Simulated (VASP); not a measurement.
# Li16Cu (a cell with a defect) in VASP: single point with PBE

Aim: the single point of Li16Cu (a cell with a defect) with PBE.

Everything below comes from runs of VASP 6.6.1. Logs are shortened: lines on timing, memory, paths and dates and some standing lists are left out, and cuts for length are marked.

## 1. The cell of the first run

The cell holds a defect, 17 atoms: a = 6.980 Å, b = 6.980 Å, c = 6.980 Å, α = 90.00°, β = 90.00°, γ = 90.00°.

## 2. Single point, PBE

INCAR

```
SYSTEM = Li16Cu
PREC = Accurate ; ENCUT = 520
EDIFF = 1E-6 ; ISMEAR = 0
SIGMA = 0.15 ; LREAL = Auto
LASPH = .True. ; NELM = 60
ALGO = Normal ; ISIF = 2
LWAVE = .False. ; LCHARG = .True.
GGA = PE ; LELF = .True.
LVHAR = .True. ; NBANDS = 44
```

KPOINTS

```
Automatic mesh
0
Gamma
  4 4 4
  0 0 0
```

POSCAR

```
Li16Cu
1.0
    6.9800000000      0.0000000000      0.0000000000
    0.0000000000      6.9800000000      0.0000000000
    0.0000000000      0.0000000000      6.9800000000
Li Cu
16 1
Direct
    0.0550690618      0.0176209059      0.0131424315
    0.4907019525      0.0025429162     -0.0175363411
    0.0133451554      0.4846316711     -0.0418784555
    0.0205154033     -0.0212175928      0.4825363502
    0.1281747934      0.3642994888      0.3005991228
    0.4728057165      0.4391667713      0.0141753437
    0.5582745595     -0.0588732338      0.5154475876
    0.7404381908      0.2181726621      0.2424566166
   -0.0609910909      0.5564492720      0.5431710889
    0.2772215035      0.7537759710      0.2460454972
    0.2651258715      0.2300607451      0.6820733869
    0.5173445072      0.4717146989      0.4826120450
    0.7634567142      0.7294227569      0.2169312086
    0.7693018048      0.2261731068      0.7419127728
    0.2714200969      0.7258295229      0.7367559147
    0.7392108017      0.7476798386      0.8064435224
    0.3643733079      0.1272568690      0.2926616676
```

Potentials or basis: VASP PAW PBE potentials, release 64 (Li_sv, Cu).

The run is started by

```
cat potpaw_PBE.64/Li_sv/POTCAR potpaw_PBE.64/Cu/POTCAR > POTCAR
mpirun -np 1 vasp_std > vasp.out
```

OUTCAR:

```text
SYSTEM = Li16Cu
   PREC = Accurate
   ENCUT = 520
   EDIFF = 1E-6
   ISMEAR = 0
   LREAL = Auto
   LASPH = .True.
   NELM = 60
   ISIF = 2
   GGA = PE

 ion  position               nearest neighbor table
   1  0.055  0.018  0.013-
   2  0.491  0.003  0.982-  17 2.49
   3  0.013  0.485  0.958-
   4  0.021  0.979  0.483-
   5  0.128  0.364  0.301-  17 2.34   9 2.53
   6  0.473  0.439  0.014-
   7  0.558  0.941  0.515-  17 2.44
   8  0.740  0.218  0.242-
   9  0.939  0.556  0.543-   5 2.53
  10  0.277  0.754  0.246-  17 2.70
  11  0.265  0.230  0.682-
  12  0.517  0.472  0.483-
  13  0.763  0.729  0.217-
  14  0.769  0.226  0.742-
  15  0.271  0.726  0.737-
  16  0.739  0.748  0.806-
  17  0.364  0.127  0.293-   5 2.34   7 2.44   2 2.49  10 2.70

  LATTYP: Found a simple cubic cell.
 ALAT       =     6.9800000000

  Lattice vectors:

 A1 = (   6.9800000000,   0.0000000000,   0.0000000000)
 A2 = (   0.0000000000,   6.9800000000,   0.0000000000)
 A3 = (   0.0000000000,   0.0000000000,   6.9800000000)

Analysis of symmetry for initial positions (statically):
=====================================================================
 Subroutine PRICEL returns:
 Original cell was already a primitive cell.

 Routine SETGRP: Setting up the symmetry group for a
 simple cubic supercell.

 Subroutine GETGRP returns: Found  1 space group operations
 (whereof  1 operations were pure point group operations)
 out of a pool of 48 trial point group operations.

The static configuration has the point symmetry C_1 .

Analysis of symmetry for dynamics (positions and initial velocities):
=====================================================================
 Subroutine PRICEL returns:
 Original cell was already a primitive cell.

 Routine SETGRP: Setting up the symmetry group for a
 simple cubic supercell.

 Subroutine GETGRP returns: Found  1 space group operations
 (whereof  1 operations were pure point group operations)
 out of a pool of 48 trial point group operations.

The dynamic configuration has the point symmetry C_1 .

 Subroutine INISYM returns: Found  1 space group operations
 (whereof  1 operations are pure point group operations),
 and found     1 'primitive' translations

----------------------------------------------------------------------------------------

                                     Primitive cell

  volume of cell :     340.0684

  direct lattice vectors                    reciprocal lattice vectors
     6.980000000  0.000000000  0.000000000     0.143266476  0.000000000  0.000000000
     0.000000000  6.980000000  0.000000000     0.000000000  0.143266476  0.000000000
     0.000000000  0.000000000  6.980000000     0.000000000  0.000000000  0.143266476

  length of vectors
     6.980000000  6.980000000  6.980000000     0.143266476  0.143266476  0.143266476

  position of ions in fractional coordinates (direct lattice)
     0.055069062  0.017620906  0.013142432
     0.490701952  0.002542916  0.982463659
     0.013345155  0.484631671  0.958121545
     0.020515403  0.978782407  0.482536350
     0.128174793  0.364299489  0.300599123
     0.472805716  0.439166771  0.014175344
[... 9 lines left out ...]
     0.739210802  0.747679839  0.806443522
     0.364373308  0.127256869  0.292661668

  ion indices of the primitive-cell ions
   primitive index   ion index
                 1           1
                 2           2
                 3           3
                 4           4
                 5           5
                 6           6
[... 9 lines left out ...]
                16          16
                17          17

----------------------------------------------------------------------------------------

 KPOINTS: Automatic mesh

Automatic generation of k-mesh.
 Grid dimensions read from file:
 generate k-points for:    4    4    4

 Generating k-lattice:

  Cartesian coordinates                     Fractional coordinates (reciprocal lattice)
     0.035816619  0.000000000  0.000000000     0.250000000  0.000000000  0.000000000
     0.000000000  0.035816619  0.000000000     0.000000000  0.250000000  0.000000000
     0.000000000  0.000000000  0.035816619     0.000000000  0.000000000  0.250000000

  Length of vectors
     0.035816619  0.035816619  0.035816619

  Shift w.r.t. Gamma in fractional coordinates (k-lattice)
     0.000000000  0.000000000  0.000000000

 Subroutine IBZKPT returns following result:
 ===========================================

 Found     36 irreducible k-points:

 Following reciprocal coordinates:
            Coordinates               Weight
  0.000000  0.000000  0.000000      1.000000
  0.250000  0.000000  0.000000      2.000000
  0.000000  0.250000  0.000000      2.000000
  0.000000  0.000000  0.250000      2.000000
  0.500000  0.000000  0.000000      1.000000
  0.000000  0.500000  0.000000      1.000000
[... 16 lines left out ...]
  0.250000  0.250000  0.250000      2.000000
 -0.250000  0.250000  0.250000      2.000000
 [... further k-points ...]
   k-points           NKPTS =     36   k-points in BZ     NKDIM =     36   number of bands    NBANDS=     44
   number of dos      NEDOS =    301   number of ions     NIONS =     17
   total plane-waves  NPLWV = 157464
   dimension x,y,z NGX =    54 NGY =   54 NGZ =   54
   dimension x,y,z NGXF=   108 NGYF=  108 NGZF=  108
   ions per type =              16   1
   NGX,Y,Z   is equivalent  to a cutoff of  12.86, 12.86, 12.86 a.u.
   NGXF,Y,Z  is equivalent  to a cutoff of  25.72, 25.72, 25.72 a.u.
 SYSTEM =  Li16Cu
   PREC   = accura    normal or accurate (medium, high low for compatibility)
   ISTART =      0    job   : 0-new  1-cont  2-samecut
   ICHARG =      2    charge: 1-file 2-atom 10-const
   ISPIN  =      1    spin polarized calculation?
   LNONCOLLINEAR =      F non collinear calculations
   LSORBIT =      F    spin-orbit coupling
   LASPH  =      T    aspherical Exc in radial PAW
   ENCUT  =  520.0 eV  38.22 Ry    6.18 a.u.  12.98 12.98 12.98*2*pi/ulx,y,z
   NELM   =     60;   NELMIN=  2; NELMDL= -5     # of ELM steps
   EDIFF  = 0.1E-05   stopping-criterion for ELM
   LREAL  =      T    real-space projection
   EDIFFG = 0.1E-04   stopping-criterion for IOM
   NSW    =      0    number of steps for IOM
   IBRION =     -1    ionic relax: 0-MD 1-quasi-New 2-CG
   NFREE  =      0    steps in history (QN), initial steepest desc. (CG)
   ISIF   =      2    stress and relaxation
   ISYM   =      2    0-nonsym 1-usesym 2-fastsym
   POTIM  = 0.5000    time-step for ionic-motion
   TEBEG  =    0.0;   TEEND  =   0.0 temperature during run
   PSTRESS=    0.0 pullay stress
   NELECT =      59.0000    total number of electrons
   NUPDOWN=      -1.0000    fix difference up-down
   EMIN   =  10.00;   EMAX   =-10.00  energy-range for DOS
   EFERMI =   0.00;   METHOD = LEGACY
   ISMEAR =     0;   SIGMA  =   0.15  broadening in eV -4-tet -1-fermi 0-gaus
   EFERMI_NEDOS =   21; number of points for ismear=-14 and -15
   IALGO  =     38    algorithm
   IMIX   =      4    mixing-type and parameters
     AMIX     =   0.40;   BMIX     =  1.00
     AMIX_MAG =   1.60;   BMIX_MAG =  1.00
  volume/ion in A,a.u.               =      20.00       134.99
  Fermi-wavevector in a.u.,A,eV,Ry     =   0.913069  1.725449 11.343099  0.833694
  Thomas-Fermi vector in A             =   2.037537
   LORBIT       =      0    0 simple, 1 ext, 2 COOP (PROOUT), +10 PAW based schemes
   GGA     = PE    functional components
   LHFCALC =     F    Hartree Fock is set to
   AEXX    =    0.0000 exact exchange contribution
   IVDW    =     0    specifies the selected vdW correction
   LEPSILON=     F    determine dielectric tensor
   LRPA    =     F    only Hartree local field effects (RPA)
 non-spin polarized calculation
 Gauss-broadening in eV      SIGMA  =   0.15
  energy-cutoff  :      520.00
  volume of cell :      340.07
 maximum number of plane-waves:      9183
 NGX is ok and might be reduce to    54

 number of electron      59.0000011 magnetization

 Free energy of the ion-electron system (eV)
  ---------------------------------------------------
  ext. energy  EPLUGINS =         0.00000000
  ---------------------------------------------------
  free energy    TOTEN  =       -33.64700363 eV

  energy without entropy =      -33.56291993  energy(sigma->0) =      -33.60496178

 E-fermi :   0.8464     XC(G=0):  -7.2143

 val. band max:        0.8286831956   @ k =   0.2500   0.2500   0.0000
 cond. band min:       0.8472491387   @ k =   0.0000   0.0000   0.2500
 fundamental gap:      0.0185659431
 Fermi energy:         0.8464126658

 k-point     1 :       0.0000    0.0000    0.0000
  band No.  band energies     occupation
      1     -45.8451      2.00000
      2     -45.8424      2.00000
      3     -45.8324      2.00000
      4     -45.8287      2.00000
      5     -45.8214      2.00000
      6     -45.8050      2.00000
[... 33 lines left out ...]
     40       3.7075      0.00000
     41       3.8704      0.00000

 k-point     2 :       0.2500    0.0000    0.0000
  band No.  band energies     occupation
      1     -45.8450      2.00000
      2     -45.8425      2.00000
      3     -45.8324      2.00000
      4     -45.8287      2.00000
      5     -45.8214      2.00000
      6     -45.8051      2.00000
[... 33 lines left out ...]
     40       3.8756      0.00000
     41       3.9408      0.00000

 k-point     3 :       0.0000    0.2500    0.0000
  band No.  band energies     occupation
      1     -45.8450      2.00000
      2     -45.8425      2.00000
      3     -45.8324      2.00000
      4     -45.8287      2.00000
      5     -45.8214      2.00000
      6     -45.8051      2.00000
[... 33 lines left out ...]
     40       3.8816      0.00000
     41       3.9264      0.00000

 k-point     4 :       0.0000    0.0000    0.2500
  band No.  band energies     occupation
      1     -45.8450      2.00000
      2     -45.8424      2.00000
      3     -45.8324      2.00000
      4     -45.8286      2.00000
      5     -45.8214      2.00000
      6     -45.8050      2.00000
[... 825 lines left out ...]
     40       4.3373      0.00000
     41       4.6900      0.00000

 k-point    23 :       0.2500    0.2500    0.2500
  band No.  band energies     occupation
      1     -45.8450      2.00000
      2     -45.8425      2.00000
      3     -45.8324      2.00000
      4     -45.8287      2.00000
      5     -45.8214      2.00000
      6     -45.8051      2.00000
[... 33 lines left out ...]
     40       3.7020      0.00000
     41       4.5924      0.00000

 k-point    24 :      -0.2500    0.2500    0.2500
  band No.  band energies     occupation
      1     -45.8450      2.00000
      2     -45.8425      2.00000
      3     -45.8324      2.00000
      4     -45.8287      2.00000
      5     -45.8214      2.00000
      6     -45.8051      2.00000
[... 33 lines left out ...]
     40       3.8947      0.00000
     41       4.3491      0.00000

 [... further k-points ...]

 [bands above 41 left out]

------------------------ aborting loop because EDIFF is reached ----------------------------------------

  FORCE on cell =-STRESS in cart. coord.  units (eV):
  Direction    XX          YY          ZZ          XY          YZ          ZX
  --------------------------------------------------------------------------------------
  -------------------------------------------------------------------------------------
  Total       -1.1877765     -1.3057035     -0.2026818     -1.3369181     -0.2763238      0.3024410
  in kB       -5.5960173     -6.1516114     -0.9549028     -6.2986736     -1.3018551      1.4249018
  external PRESSURE =      -4.2341772 kB  Pullay stress =       0.0000000 kB

 VOLUME and BASIS-vectors are now :
 -----------------------------------------------------------------------------
  energy-cutoff  :      520.00
  volume of cell :      340.07
      direct lattice vectors                 reciprocal lattice vectors
     6.980000000  0.000000000  0.000000000     0.143266476  0.000000000  0.000000000
     0.000000000  6.980000000  0.000000000     0.000000000  0.143266476  0.000000000
     0.000000000  0.000000000  6.980000000     0.000000000  0.000000000  0.143266476

 POSITION                                       TOTAL-FORCE (eV/Angst)
 -----------------------------------------------------------------------------------
      0.38438      0.12299      0.09173        -0.006443     -0.002364     -0.000631
      3.42510      0.01775      6.85760         0.002239      0.001730     -0.004372
      0.09315      3.38273      6.68769         0.006524     -0.001686      0.002647
      0.14320      6.83190      3.36810        -0.003937     -0.002606      0.002114
      0.89466      2.54281      2.09818         0.005086     -0.002389     -0.012817
      3.30018      3.06538      0.09894         0.002381      0.001881      0.001233
[... 9 lines left out ...]
      5.15969      5.21881      5.62898         0.001904      0.010866      0.000045
      2.54333      0.88825      2.04278         0.012189      0.007785      0.003547
 -----------------------------------------------------------------------------------
    total drift:                               -0.001524      0.005285      0.009970

  FREE ENERGIE OF THE ION-ELECTRON SYSTEM (eV)
  ---------------------------------------------------
  free  energy   TOTEN  =       -33.6470036257 eV

  energy  without entropy=      -33.5629199272  energy(sigma->0) =      -33.60496178
```

Wall time 8.4 min (1 thread of Intel Xeon 6975P-C (Granite Rapids), shared host); peak memory 0.57 GiB.

What came out:

* Free energy: -33.6470 eV
* Largest force: 0.015 eV/Å
* Band gap on the k mesh: zero (an odd number of electrons rules out a gap without spin polarisation)

Forces on the atoms (eV/Å):
```
Li  -0.006 -0.002 -0.001
Li   0.002  0.002 -0.004
Li   0.007 -0.002  0.003
Li  -0.004 -0.003  0.002
Li   0.005 -0.002 -0.013
Li   0.002  0.002  0.001
Li  -0.007 -0.004 -0.004
Li  -0.001  0.007  0.001
Li  -0.001  0.001 -0.001
Li  -0.004 -0.008  0.004
Li  -0.004 -0.006  0.007
Li  -0.001  0.000 -0.004
Li  -0.001 -0.002  0.000
Li   0.000 -0.004  0.000
Li  -0.002  0.001  0.006
Li   0.002  0.011  0.000
Cu   0.012  0.008  0.004
```

Caveat: the cutoff is under 1.25 times the usual one of these potentials, so pressure, stress and relaxed cells hold a basis-set (Pulay) error.
